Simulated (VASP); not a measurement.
# Ni (P6_3/mmc) in VASP: notebook, part 2 of 2

VASP 6.6.1. The steps go on from the part before.

### 3 Single point, RPBE

This run uses another cell than the first one, of 11.19 Å³/atom, 0.926 times its volume.

Input file INCAR:

```
PREC = Accurate
ENCUT = 520
EDIFF = 1E-7
ISMEAR = -1
SIGMA = 0.1
LREAL = False
LASPH = True
NELM = 60
ALGO = Normal
ISIF = 2
LWAVE = False
LCHARG = False
GGA = RP
NBANDS = 28
```

Input file KPOINTS:

```
Automatic mesh
0
Gamma
  19 19 5
```

Input file POSCAR:

```
Ni
1.0
    2.5078650128      0.0000000000      0.0000000000
   -1.2539325064      2.1718748104      0.0000000000
    0.0000000000      0.0000000000      8.2166534368
Ni
4
Direct
    0.0000000000      1.0000000000      0.0000000000
    0.0000000000      1.0000000000      0.5000000000
    0.3333333333      0.6666666667      0.2500000000
    0.6666666667      0.3333333333      0.7500000000
```

Potentials or basis: VASP PAW PBE potentials, release 64 (Ni).

Run with:

```bash
$ cat potpaw_PBE.64/Ni/POTCAR > POTCAR
$ mpirun -np 1 vasp_std > vasp.out
```

OUTCAR:

```text
PREC = Accurate
   ENCUT = 520
   EDIFF = 1E-7
   ISMEAR = -1
   LREAL = False
   LASPH = True
   NELM = 60
   ISIF = 2
   GGA = RP

 ion  position               nearest neighbor table
   1  0.000  0.000  0.000-   3 2.51   4 2.51   4 2.51   3 2.51   4 2.51   3 2.51
   2  0.000  0.000  0.500-   3 2.51   4 2.51   4 2.51   3 2.51   4 2.51   3 2.51
   3  0.333  0.667  0.250-   1 2.51   2 2.51   1 2.51   2 2.51   1 2.51   2 2.51
   4  0.667  0.333  0.750-   1 2.51   2 2.51   1 2.51   2 2.51   1 2.51   2 2.51

  LATTYP: Found a hexagonal cell.
 ALAT       =     2.5078650128
 C/A-ratio  =     3.2763539484

  Lattice vectors:

 A1 = (   2.5078650128,   0.0000000000,   0.0000000000)
 A2 = (  -1.2539325064,   2.1718748104,   0.0000000000)
 A3 = (   0.0000000000,   0.0000000000,   8.2166534368)

Analysis of symmetry for initial positions (statically):
=====================================================================
 Subroutine PRICEL returns:
 Original cell was already a primitive cell.

 Routine SETGRP: Setting up the symmetry group for a
 hexagonal supercell.

 Subroutine GETGRP returns: Found 24 space group operations
 (whereof 12 operations were pure point group operations)
 out of a pool of 24 trial point group operations.

The static configuration has the point symmetry D_3d.
 The point group associated with its full space group is D_6h.

Analysis of symmetry for dynamics (positions and initial velocities):
=====================================================================
 Subroutine PRICEL returns:
 Original cell was already a primitive cell.

 Routine SETGRP: Setting up the symmetry group for a
 hexagonal supercell.

 Subroutine GETGRP returns: Found 24 space group operations
 (whereof 12 operations were pure point group operations)
 out of a pool of 24 trial point group operations.

The dynamic configuration has the point symmetry D_3d.
 The point group associated with its full space group is D_6h.

[... 119 lines left out ...]
   IALGO  =     38    algorithm
   IMIX   =      4    mixing-type and parameters
     AMIX     =   0.40;   BMIX     =  1.00
     AMIX_MAG =   1.60;   BMIX_MAG =  1.00
  volume/ion in A,a.u.               =      11.19        75.50
  Fermi-wavevector in a.u.,A,eV,Ry     =   1.576946  2.979996 33.834411  2.486759
  Thomas-Fermi vector in A             =   2.677702
   LORBIT       =      0    0 simple, 1 ext, 2 COOP (PROOUT), +10 PAW based schemes
   GGA     = RP    functional components
   LHFCALC =     F    Hartree Fock is set to
   AEXX    =    0.0000 exact exchange contribution
   IVDW    =     0    specifies the selected vdW correction
   LEPSILON=     F    determine dielectric tensor
   LRPA    =     F    only Hartree local field effects (RPA)
 non-spin polarized calculation
  energy-cutoff  :      520.00
  volume of cell :       44.75
 maximum number of plane-waves:      1231
 NGX is ok and might be reduce to    20
   NGX =  9   NGY =  9   NGZ = 31

 number of electron      40.0000023 magnetization

 Free energy of the ion-electron system (eV)
  ---------------------------------------------------
  ext. energy  EPLUGINS =         0.00000000
  ---------------------------------------------------
  free energy    TOTEN  =       -19.73498214 eV

  energy without entropy =      -19.36529631  energy(sigma->0) =      -19.55013922

 E-fermi :   8.9764     XC(G=0): -12.9644

 val. band max:        8.9756773471   @ k =   0.3158   0.2632   0.4000
 cond. band min:       8.9774859086   @ k =   0.4211   0.0526   0.0000
 fundamental gap:      0.0018085615
 Fermi energy:         8.9764084726

 k-point     1 :       0.0000    0.0000    0.0000
  band No.  band energies     occupation
      1       0.3058      2.00000
      2       2.5039      2.00000
      3       2.5041      2.00000
      4       4.6913      2.00000
      5       6.8127      2.00000
      6       6.8393      2.00000
[... 733 lines left out ...]
     27      19.0900      0.00000
     28      19.3096      0.00000

 [... further k-points ...]

------------------------ aborting loop because EDIFF is reached ----------------------------------------

  FORCE on cell =-STRESS in cart. coord.  units (eV):
  Direction    XX          YY          ZZ          XY          YZ          ZX
  --------------------------------------------------------------------------------------
  -------------------------------------------------------------------------------------
  Total        0.0804969      0.0804969      0.0645533      0.0000000      0.0000000      0.0000000
  in kB        2.8817476      2.8817476      2.3109757      0.0000000      0.0000000      0.0000000
  external PRESSURE =       2.6914903 kB  Pullay stress =       0.0000000 kB

 VOLUME and BASIS-vectors are now :
 -----------------------------------------------------------------------------
  energy-cutoff  :      520.00
  volume of cell :       44.75
      direct lattice vectors                 reciprocal lattice vectors
     2.507865013  0.000000000  0.000000000     0.398745544  0.230215847  0.000000000
    -1.253932506  2.171874810  0.000000000     0.000000000  0.460431695  0.000000000
     0.000000000  0.000000000  8.216653437     0.000000000  0.000000000  0.121704050

 POSITION                                       TOTAL-FORCE (eV/Angst)
 -----------------------------------------------------------------------------------
      0.00000      0.00000      0.00000         0.000000     -0.000000      0.000000
      0.00000      0.00000      4.10833         0.000000     -0.000000      0.000000
     -0.00000      1.44792      2.05416        -0.000000      0.000000     -0.000000
      1.25393      0.72396      6.16249         0.000000     -0.000000      0.000000
 -----------------------------------------------------------------------------------
    total drift:                                0.000000     -0.000000      0.000000

  FREE ENERGIE OF THE ION-ELECTRON SYSTEM (eV)
  ---------------------------------------------------
  free  energy   TOTEN  =       -19.7349821386 eV

  energy  without entropy=      -19.3652963053  energy(sigma->0) =      -19.55013922
```

OSZICAR:

```text
N       E                     dE             d eps       ncg     rms          rms(c)
DAV:   1     0.255050334852E+03    0.25505E+03   -0.18088E+04  6864   0.204E+03
DAV:   2    -0.914412696940E+01   -0.26419E+03   -0.25373E+03  6720   0.351E+02
DAV:   3    -0.232693361636E+02   -0.14125E+02   -0.13560E+02  7168   0.110E+02
DAV:   4    -0.234888769433E+02   -0.21954E+00   -0.21930E+00  7624   0.140E+01
DAV:   5    -0.234960778943E+02   -0.72010E-02   -0.72004E-02  8084   0.201E+00    0.183E+01
DAV:   6    -0.210734020656E+02    0.24227E+01   -0.29485E+01  7236   0.826E+01    0.122E+01
DAV:   7    -0.200359785908E+02    0.10374E+01   -0.69471E+00  7396   0.430E+01    0.926E+00
DAV:   8    -0.207396945176E+02   -0.70372E+00   -0.98160E+00  7772   0.564E+01    0.136E+01
DAV:   9    -0.197388684525E+02    0.10008E+01   -0.18894E+00  8012   0.301E+01    0.137E+00
DAV:  10    -0.197373926995E+02    0.14758E-02   -0.10994E-01  7544   0.364E+00    0.563E-01
DAV:  11    -0.197352661775E+02    0.21265E-02   -0.60409E-03  8304   0.867E-01    0.258E-01
DAV:  12    -0.197352145796E+02    0.51598E-04   -0.47128E-04  7000   0.241E-01    0.229E-01
DAV:  13    -0.197349768361E+02    0.23774E-03   -0.70979E-04  7796   0.427E-01    0.247E-02
DAV:  14    -0.197349843847E+02   -0.75485E-05   -0.51445E-05  7372   0.633E-02    0.218E-02
DAV:  15    -0.197349819781E+02    0.24065E-05   -0.16935E-05  7864   0.613E-02    0.506E-03
DAV:  16    -0.197349820516E+02   -0.73442E-07   -0.16595E-06  7932   0.179E-02    0.158E-03
DAV:  17    -0.197349821386E+02   -0.87070E-07   -0.16337E-07  3728   0.640E-03
   1 F= -.19734982E+02 E0= -.19550139E+02  d E =-.369686E+00
```

It took 2 min on 1 thread of Intel Xeon Platinum 8488C (Sapphire Rapids), shared host; peak memory 0.24 GiB.

Results:

| Item | Value |
| --- | --- |
| Free energy | -19.7350 eV |
| Pressure | 0.3 GPa |
| Band gap on the k mesh | zero (band 20 reaches 9.07 eV, above the bottom of band 21 at 8.52 eV) |

Caveat: the PAW data sets were made with another functional, which shifts forces and pressure a little; the run has no spin polarisation. Spin polarisation is off, so any magnetic state and its effect on volume and gap are missing.

### 4 Single point, RPBE, collinear spin, ferromagnetic start

This run uses another cell than the first one, of 11.24 Å³/atom, 0.930 times its volume.

Input file INCAR:

```
  PREC = Accurate
  ENCUT = 520
  EDIFF = 1E-6
  ISMEAR = -1
  SIGMA = 0.05
  LREAL = False
  LASPH = True
  NELM = 150
  ALGO = Normal
  ISIF = 2
  LWAVE = False
  LCHARG = False
  ISPIN = 2
  MAGMOM = 0.715 0.715 0.724 0.724
  LORBIT = 11
  LMAXMIX = 4
  GGA = RP
  NBANDS = 32
```

KPOINTS is that of step 3.

Input file POSCAR:

```
Ni
1.0
    2.5126292021      0.0000000000      0.0000000000
   -1.2563146011      2.1760007193      0.0000000000
    0.0000000000      0.0000000000      8.2233462377
Ni
4
Direct
    0.0000000000      1.0000000000      1.0000000000
    0.0000000000      1.0000000000      0.5000000000
    0.3333333333      0.6666666667      0.2500000000
    0.6666666667      0.3333333333      0.7500000000
```

Potentials or basis: VASP PAW PBE potentials, release 64 (Ni).

Run with:

```bash
$ cat potpaw_PBE.64/Ni/POTCAR > POTCAR
$ mpirun -np 1 vasp_std > vasp.out
```

OUTCAR:

```text
PREC = Accurate
   ENCUT = 520
   EDIFF = 1E-6
   ISMEAR = -1
   LREAL = False
   LASPH = True
   NELM = 150
   ISIF = 2
   ISPIN = 2
   LORBIT = 11
   GGA = RP

 ion  position               nearest neighbor table
   1  0.000  0.000  0.000-   3 2.52   4 2.52   4 2.52   3 2.52   4 2.52   3 2.52
   2  0.000  0.000  0.500-   3 2.52   4 2.52   4 2.52   3 2.52   4 2.52   3 2.52
   3  0.333  0.667  0.250-   1 2.52   2 2.52   1 2.52   2 2.52   1 2.52   2 2.52
   4  0.667  0.333  0.750-   1 2.52   2 2.52   1 2.52   2 2.52   1 2.52   2 2.52

  LATTYP: Found a hexagonal cell.
 ALAT       =     2.5126292021
 C/A-ratio  =     3.2728053271

  Lattice vectors:

 A1 = (   2.5126292021,   0.0000000000,   0.0000000000)
 A2 = (  -1.2563146011,   2.1760007193,   0.0000000000)
 A3 = (   0.0000000000,   0.0000000000,   8.2233462377)

Analysis of symmetry for initial positions (statically):
=====================================================================
 Subroutine PRICEL returns:
 Original cell was already a primitive cell.

 Routine SETGRP: Setting up the symmetry group for a
 hexagonal supercell.

 Subroutine GETGRP returns: Found 24 space group operations
 (whereof 12 operations were pure point group operations)
 out of a pool of 24 trial point group operations.

The static configuration has the point symmetry D_3d.
 The point group associated with its full space group is D_6h.

Analysis of symmetry for dynamics (positions and initial velocities):
=====================================================================
 Subroutine PRICEL returns:
 Original cell was already a primitive cell.

 Routine SETGRP: Setting up the symmetry group for a
 hexagonal supercell.

 Subroutine GETGRP returns: Found 24 space group operations
 (whereof 12 operations were pure point group operations)
 out of a pool of 24 trial point group operations.

The dynamic configuration has the point symmetry D_3d.
 The point group associated with its full space group is D_6h.

[... 163 lines left out ...]
  energy without entropy =      -19.73404938  energy(sigma->0) =      -19.76518113

 E-fermi :   9.0931     XC(G=0): -12.9393

 val. band max:        9.0912636244   @ k =   0.3684   0.1579   0.4000
 cond. band min:       9.0967017633   @ k =   0.1053   0.0000   0.4000
 fundamental gap:      0.0054381389
 Fermi energy:         9.0931368297

 spin component 1

 k-point     1 :       0.0000    0.0000    0.0000
  band No.  band energies     occupation
      1       0.3082      1.00000
      2       2.4834      1.00000
      3       2.4875      1.00000
      4       4.4148      1.00000
      5       6.3855      1.00000
      6       6.4525      1.00000
[... 829 lines left out ...]
     31      24.4616      0.00000
     32      24.5747      0.00000

 [... further k-points ...]

 spin component 2

 k-point     1 :       0.0000    0.0000    0.0000
  band No.  band energies     occupation
      1       0.2402      1.00000
      2       2.4476      1.00000
      3       2.4483      1.00000
      4       4.8518      1.00000
      5       7.0915      1.00000
      6       7.0924      1.00000
[... 829 lines left out ...]
     31      24.5376      0.00000
     32      24.6585      0.00000

 [... further k-points ...]

------------------------ aborting loop because EDIFF is reached ----------------------------------------

  FORCE on cell =-STRESS in cart. coord.  units (eV):
  Direction    XX          YY          ZZ          XY          YZ          ZX
  --------------------------------------------------------------------------------------
  -------------------------------------------------------------------------------------
  Total       -0.0097362     -0.0097362      0.0649664      0.0000000      0.0000000      0.0000000
  in kB       -0.3469462     -0.3469462      2.3150669      0.0000000      0.0000000      0.0000000
  external PRESSURE =       0.5403915 kB  Pullay stress =       0.0000000 kB

 VOLUME and BASIS-vectors are now :
 -----------------------------------------------------------------------------
  energy-cutoff  :      520.00
  volume of cell :       44.96
      direct lattice vectors                 reciprocal lattice vectors
     2.512629202  0.000000000  0.000000000     0.397989484  0.229779336  0.000000000
    -1.256314601  2.176000719  0.000000000     0.000000000  0.459558672  0.000000000
     0.000000000  0.000000000  8.223346238     0.000000000  0.000000000  0.121604998

 POSITION                                       TOTAL-FORCE (eV/Angst)
 -----------------------------------------------------------------------------------
      0.00000      0.00000      0.00000        -0.000000      0.000000     -0.000000
      0.00000      0.00000      4.11167        -0.000000      0.000000     -0.000000
     -0.00000      1.45067      2.05584         0.000000     -0.000000     -0.000000
      1.25631      0.72533      6.16751        -0.000000      0.000000      0.000000
 -----------------------------------------------------------------------------------
    total drift:                                0.000000     -0.000000      0.000000

  FREE ENERGIE OF THE ION-ELECTRON SYSTEM (eV)
  ---------------------------------------------------
  free  energy   TOTEN  =       -19.7963128785 eV

  energy  without entropy=      -19.7340493756  energy(sigma->0) =      -19.76518113

 total charge

# of ion       s       p       d       tot
------------------------------------------
    1        0.482   0.467   8.298   9.247
    2        0.482   0.467   8.298   9.247
    3        0.482   0.469   8.296   9.247
    4        0.482   0.469   8.296   9.247
--------------------------------------------------
tot          1.928   1.873  33.187  36.989

 magnetization (x)

# of ion       s       p       d       tot
------------------------------------------
    1       -0.006  -0.027   0.693   0.659
    2       -0.006  -0.027   0.693   0.659
    3       -0.007  -0.028   0.702   0.668
    4       -0.007  -0.028   0.702   0.668
--------------------------------------------------
tot         -0.026  -0.110   2.790   2.655
```

OSZICAR:

```text
N       E                     dE             d eps       ncg     rms          rms(c)
DAV:   1     0.254786092358E+03    0.25479E+03   -0.17309E+04 15832   0.176E+03
DAV:   2    -0.622186978949E+01   -0.26101E+03   -0.24584E+03 15360   0.320E+02
DAV:   3    -0.231933996063E+02   -0.16972E+02   -0.16200E+02 17480   0.104E+02
DAV:   4    -0.234822194770E+02   -0.28882E+00   -0.28848E+00 17616   0.140E+01
DAV:   5    -0.234921634723E+02   -0.99440E-02   -0.99434E-02 19688   0.205E+00    0.187E+01
DAV:   6    -0.210815284073E+02    0.24106E+01   -0.22599E+01 17512   0.728E+01    0.124E+01
DAV:   7    -0.198598633309E+02    0.12217E+01   -0.44839E+00 17472   0.314E+01    0.456E+00
DAV:   8    -0.209726387911E+02   -0.11128E+01   -0.52692E+00 19048   0.445E+01    0.162E+01
DAV:   9    -0.197961086306E+02    0.11765E+01   -0.23155E+00 18880   0.339E+01    0.179E+00
DAV:  10    -0.197967790754E+02   -0.67044E-03   -0.82340E-02 18248   0.284E+00    0.535E-01
DAV:  11    -0.197967203543E+02    0.58721E-04   -0.78323E-03 18584   0.798E-01    0.342E-01
DAV:  12    -0.197964528276E+02    0.26753E-03   -0.57646E-04 19352   0.354E-01    0.185E-01
DAV:  13    -0.197962843810E+02    0.16845E-03   -0.25531E-04 27608   0.239E-01    0.521E-02
DAV:  14    -0.197963048525E+02   -0.20471E-04   -0.67545E-05 20152   0.955E-02    0.282E-02
DAV:  15    -0.197963101341E+02   -0.52816E-05   -0.25696E-05 21160   0.874E-02    0.136E-02
DAV:  16    -0.197963127551E+02   -0.26210E-05   -0.36445E-06 14632   0.261E-02    0.708E-03
DAV:  17    -0.197963128785E+02   -0.12340E-06   -0.93221E-07  9184   0.159E-02
   1 F= -.19796313E+02 E0= -.19765181E+02  d E =-.622635E-01  mag=     2.5879
```

stdout:

```text
POSCAR found type information on POSCAR Ni
 POSCAR found :  1 types and       4 ions
 scaLAPACK will be used
 -----------------------------------------------------------------------------
|                                                                             |
|                                                                             |
|     You enforced a specific xc type in the INCAR file but a different       |
|     I HOPE YOU KNOW WHAT YOU ARE DOING!                                     |
|                                                                             |
 -----------------------------------------------------------------------------

 LDA part: xc-table for (Slater+PW92), standard interpolation
 POSCAR, INCAR and KPOINTS ok, starting setup
 FFT: planning ... GRIDC
 FFT: planning ... GRID_SOFT
 FFT: planning ... GRID
 WAVECAR not read
 entering main loop
```

Run time: 7.3 min. Hardware: 1 thread of Intel Xeon Platinum 8375C at 2.90GHz (Ice Lake), shared host; peak memory 0.34 GiB.

What came out:

| Quantity | Value |
| --- | --- |
| Free energy | -19.7963 eV |
| Pressure | 0.1 GPa |
| Net moment | 2.59 μB per cell |
| Site moments | Ni +0.66, +0.67 μB |
| Valence electrons inside the program's atomic spheres | Ni 9.25 |

Caveat: the PAW data sets were made with another functional, which shifts forces and pressure a little.

### 5 Overview

```csv
spin,cell,k mesh,smearing,gap on the mesh (eV),pressure (GPa)
off,"a = 2.573, b = 2.573, c = 8.430 Å, angles 90.0, 90.0, 120.0°, 4 atoms",16 × 16 × 5,fermi-dirac 0.1 eV,none,-11.0
off,"a = 2.508, b = 2.508, c = 8.217 Å, angles 90.0, 90.0, 120.0°, 4 atoms",19 × 19 × 5,fermi-dirac 0.1 eV,none,0.3
"collinear, ferromagnetic start","a = 2.513, b = 2.513, c = 8.223 Å, angles 90.0, 90.0, 120.0°, 4 atoms",19 × 19 × 5,fermi-dirac 0.05 eV,none,0.1
```

Alike in all rows: task single point; level RPBE; potentials or basis VASP PAW PBE potentials, release 64 (Ni); cutoff (eV) 520.

Caveats: the PAW data sets were made with another functional, which shifts forces and pressure a little.

Total energies depend on the potentials used, so only differences within one code and one set of settings carry meaning.
